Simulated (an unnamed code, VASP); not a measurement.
**BN: VASP beside the unnamed code**

```
CELL_PARAMETERS angstrom
2.56720 0.00000 0.00000
-1.28360 2.22326 0.00000
0.00000 0.00000 6.54149
ATOMIC_POSITIONS crystal
B 0.33333 0.66667 0.25000
B 0.66667 0.33333 0.75000
N 0.33333 0.66667 0.75000
N 0.66667 0.33333 0.25000
```

Alike in both runs: task single point; functional LDA; k mesh 12 × 12 × 4; occupations gaussian, width 0.05 eV; no spin polarisation.

|  | VASP | unnamed code |
| --- | --- | --- |
| version | VASP 6.6.1 | unnamed code |
| potentials or method | VASP PAW LDA potentials, release 64 (B, N), cutoff 520 eV | scalar-relativistic, plane waves, PAW |
| valence electrons in the cell | 16 | 16 |

```tsv
	VASP	unnamed code	unnamed code less VASP
gap on the k mesh at the Fermi level (eV)	3.91	3.92	+0.010
least direct gap on the mesh (eV)	4.26	4.27	+0.010
pressure (GPa)	-20.1	-20.6	-0.51
traceless stress, the component that is largest in VASP (GPa)	19.59	20.26	+0.666
```

LDA's correlation is that of Perdew and Zunger in VASP and of Perdew and Wang (1992) in the unnamed code.

Cost of the runs:

- unnamed code: 1.2 s of wall time on 1 thread of an Intel Xeon 6975P-C (Granite Rapids), started by `dft run input.yaml --threads 1 --pin off --max-ram 2048MiB --backend cpu --events-out ev --progress --plain --runs-dir out`.

Each run was timed once on a host shared with other jobs, which can slow it. A run may also have computed things that aren't shown. The unnamed code was a development build.
